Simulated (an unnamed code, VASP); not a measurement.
# SiNi: VASP beside the unnamed code

POSCAR

```
SiNi
1.0
    4.4967800000      0.0000000000      0.0000000000
    0.0000000000      4.4967800000      0.0000000000
    0.0000000000      0.0000000000      4.4967800000
Si Ni
4 4
Direct
    0.8601000000      0.8601000000      0.8601000000
    0.6399000000      0.1399000000      0.3601000000
    0.3601000000      0.6399000000      0.1399000000
    0.1399000000      0.3601000000      0.6399000000
    0.1470000000      0.1470000000      0.1470000000
    0.3530000000      0.8530000000      0.6470000000
    0.6470000000      0.3530000000      0.8530000000
    0.8530000000      0.6470000000      0.3530000000
```

The input INCAR.step1:

```
PREC = Accurate ; ENCUT = 600
ISMEAR = 0 ; SIGMA = 0.1
LREAL = F ; LASPH = T
NELM = 100 ; GGA = PE
ALGO = Normal ; EDIFF = 1E-4
LWAVE = T ; LCHARG = F
```

Contents of INCAR.step2:

```
PREC = Accurate ; ENCUT = 600
EDIFF = 1E-6 ; ISMEAR = 0
SIGMA = 0.1 ; LREAL = F
LASPH = T ; NELM = 100
ALGO = Normal ; ISIF = 3
LWAVE = F ; LCHARG = F
METAGGA = R2SCAN ; LMIXTAU = T
IBRION = 2 ; NSW = 90
EDIFFG = -0.04 ; ISTART = 1
```

The input KPOINTS:

```
Automatic mesh
0
Gamma
  4 4 4
```

Input for the unnamed code:

```yaml
crystal:
  lattice:
    - [4.49678, 0.0, 0.0]
    - [0.0, 4.49678, 0.0]
    - [0.0, 0.0, 4.49678]
  atoms:
    - { symbol: Si, position: [0.8601, 0.8601, 0.8601] }
    - { symbol: Si, position: [0.6399, 0.1399, 0.3601] }
    - { symbol: Si, position: [0.3601, 0.6399, 0.1399] }
    - { symbol: Si, position: [0.1399, 0.3601, 0.6399] }
    - { symbol: Ni, position: [0.147, 0.147, 0.147] }
    - { symbol: Ni, position: [0.353, 0.853, 0.647] }
    - { symbol: Ni, position: [0.647, 0.353, 0.853] }
    - { symbol: Ni, position: [0.853, 0.647, 0.353] }
basis:
  ecutwfc: 500
kpoints:
  mp_grid: { grid: [4, 4, 4] }
hamiltonian:
  xc: r2scan
scf:
  occupations: { method: gaussian, width: 0.1 }
  lower_state_search: "off"
output:
  forces: true
  stress: true
  eigenvalues: true
relax:
  adjacent_minimum: "off"
  f_tol: 0.04
  max_steps: 70
  cell: { stress_tol: 0.4 }
```

Alike in both runs: task relaxation of cell and atoms; functional r2SCAN; k mesh 4 × 4 × 4; occupations gaussian, width 0.1 eV; no spin polarisation.

```csv
,VASP,unnamed code
version,VASP 6.6.1,unnamed code
potentials or method,"VASP PAW PBE potentials, release 64 (Si, Ni)","scalar-relativistic, plane waves, PAW"
plane-wave cutoff (eV),600,500
valence electrons in the cell,56,88
```

VASP gave:

* gap on the k mesh at the Fermi level, each at its own relaxed structure (eV): none
* relaxed volume (Å³/atom): 11.11
* relaxed length of the cell vector where the two differ most in proportion (Å): 4.463

Task: Which values does the unnamed code return?

Result: gap on the k mesh at the Fermi level, each at its own relaxed structure (eV): none; relaxed volume (Å³/atom): 11.12; relaxed length of the cell vector where the two differ most in proportion (Å): 4.465.

VASP's potentials were made for PBE, not for r2SCAN. A gap of «none» marks a metal or a gap that the smearing closes. VASP's potentials hold 56 valence electrons a cell and the unnamed code's 88, so a difference there can come from the potentials and not from the codes.

How long it took:

- unnamed code: 78 s of wall time on 1 thread of an Arm Neoverse V2, started by `dft run input.yaml --threads 1 --pin off --max-ram 3072MiB --backend cpu --events-out ev --progress --plain --runs-dir out`.

Each time is that of a single run on a host shared with other jobs, which can slow it. The unnamed code's time covers its whole relaxation, of 5 steps. The unnamed code was a development build.
